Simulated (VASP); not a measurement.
The system is As2Pt.

```
As Pt
1.0
     6.05792    0.00000    0.00000
     0.00000    6.05792    0.00000
     0.00000    0.00000    6.05792
As Pt
8 4
Direct
  0.38346 0.38346 0.38346
  0.11654 0.61654 0.88346
  0.88346 0.11654 0.61654
  0.61654 0.88346 0.11654
  0.61654 0.61654 0.61654
  0.88346 0.38346 0.11654
  0.11654 0.88346 0.38346
  0.38346 0.11654 0.88346
  0.00000 0.00000 0.00000
  0.50000 0.00000 0.50000
  0.50000 0.50000 0.00000
  0.00000 0.50000 0.50000
```

| Quantity | Value |
| --- | --- |
| Program | VASP 6.6.1 |
| Task | relaxation of cell and atoms |
| Functional | PBEsol |
| Potentials or basis | VASP PAW PBE potentials, release 64 (As, Pt) |
| Cutoff | 500 eV |
| k mesh | 6 × 6 × 6 |
| Occupations | gaussian, width 0.02 eV |
| Spin | no spin polarisation |

At the start: pressure -5.3 GPa; volume 18.53 Å³/atom.

How do energy, volume and symmetry change on relaxing?

Over 8 steps the energy falls by 11.8 meV/atom and the volume is 17.85 Å³/atom (-3.7 %); space group Pa-3 (No. 205, to 0.1 Å) before and after.

The path:
| step | energy change (eV) | largest force (eV/Å) | pressure (GPa) | volume (Å³) |
| --- | --- | --- | --- | --- |
| 1 | 0.0000 | 0.0628 | -5.29 | 222.32 |
| 2 | 0.1650 | 0.1392 | 9.42 | 203.22 |
| 3 | -0.1397 | 0.0959 | -0.05 | 214.29 |
| 4 | -0.1397 | 0.0965 | 0.06 | 214.13 |
| 5 | -0.1415 | 0.0137 | 0.05 | 214.10 |
| 6 | -0.1415 | 0.0003 | 0.05 | 214.10 |
| 7 | -0.1415 | 0.0004 | -0.07 | 214.26 |
| 8 | -0.1415 | 0.0000 | 0.01 | 214.16 |

Final structure:
```cif
data_structure
_symmetry_space_group_name_H-M 'P 1'
_symmetry_Int_Tables_number 1
_cell_length_a 5.9829
_cell_length_b 5.9829
_cell_length_c 5.9829
_cell_angle_alpha 90.000
_cell_angle_beta 90.000
_cell_angle_gamma 90.000
_cell_volume 214.16
loop_
_atom_site_label
_atom_site_type_symbol
_atom_site_fract_x
_atom_site_fract_y
_atom_site_fract_z
_atom_site_occupancy
As1 As 0.38288 0.38288 0.38288 1
As2 As 0.11712 0.61712 0.88288 1
As3 As 0.88288 0.11712 0.61712 1
As4 As 0.61712 0.88288 0.11712 1
As5 As 0.61712 0.61712 0.61712 1
As6 As 0.88288 0.38288 0.11712 1
As7 As 0.11712 0.88288 0.38288 1
As8 As 0.38288 0.11712 0.88288 1
Pt1 Pt 0.00000 0.00000 0.00000 1
Pt2 Pt 0.50000 0.00000 0.50000 1
Pt3 Pt 0.50000 0.50000 0.00000 1
Pt4 Pt 0.00000 0.50000 0.50000 1
```

Caveat: the PAW data sets were made with another functional, which shifts forces and pressure a little.

Cost: the PBEsol cell relaxation behind this (12 atoms in its input) took 13 min on one MPI rank of Intel Xeon 6975P-C (Granite Rapids). The command was `mpirun -np 1 vasp_std > vasp.out`. The host was shared with other jobs.
